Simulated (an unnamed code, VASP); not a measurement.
## One calculation of HfPb5O2, two programs

```
CELL_PARAMETERS angstrom
3.47682 0.00000 0.00000
0.00000 3.47682 0.00000
0.00000 0.00000 18.62282
ATOMIC_POSITIONS crystal
Hf 0.00000 0.00000 0.00000
Pb 0.50000 0.50000 0.22316
Pb 0.50000 0.50000 0.77684
Pb 0.00000 0.00000 0.64233
Pb 0.50000 0.50000 0.50000
Pb 0.00000 0.00000 0.35767
O 0.50000 0.00000 0.94970
O 0.00000 0.50000 0.05030
```

Alike in both runs: task relaxation of cell and atoms; functional PBE; k mesh 10 × 10 × 2; occupations gaussian, width 0.1 eV; no spin polarisation.

|  | VASP | unnamed code |
| --- | --- | --- |
| version | VASP 6.6.1 | unnamed code |
| potentials or method | VASP PAW PBE potentials, release 64 (Hf_pv, Pb_d, O) | scalar-relativistic, plane waves, PAW |
| plane-wave cutoff (eV) | 600 | 420 |
| valence electrons in the cell | 92 | 108 |

VASP gave:

| Property | Result |
| --- | --- |
| gap on the k mesh at the Fermi level, each at its own relaxed structure (eV) | none |
| relaxed volume (Å³/atom) | 28.28 |
| relaxed length of the cell vector where the two differ most in proportion (Å) | 18.782 |

Task: Which values does the unnamed code return?

Result: gap on the k mesh at the Fermi level, each at its own relaxed structure (eV): none; relaxed volume (Å³/atom): 28.49; relaxed length of the cell vector where the two differ most in proportion (Å): 18.881.

A gap of «none» marks a metal or a gap that the smearing closes. VASP's potentials hold 92 valence electrons a cell and the unnamed code's 108, so a difference there can come from the potentials and not from the codes.

Neither program's run includes spin-orbit coupling.

Time and hardware:

- unnamed code: 6.6 min of wall time on 1 thread of an AMD EPYC 7R43 (Zen 3), started by `dft run input.yaml --threads 1 --pin off --max-ram 2560MiB --backend cpu --events-out ev --progress --plain --runs-dir out`.

Each time is that of a single run on a shared host, so it is rough. The unnamed code's time covers its whole relaxation, of 6 steps. The unnamed code was a development build.
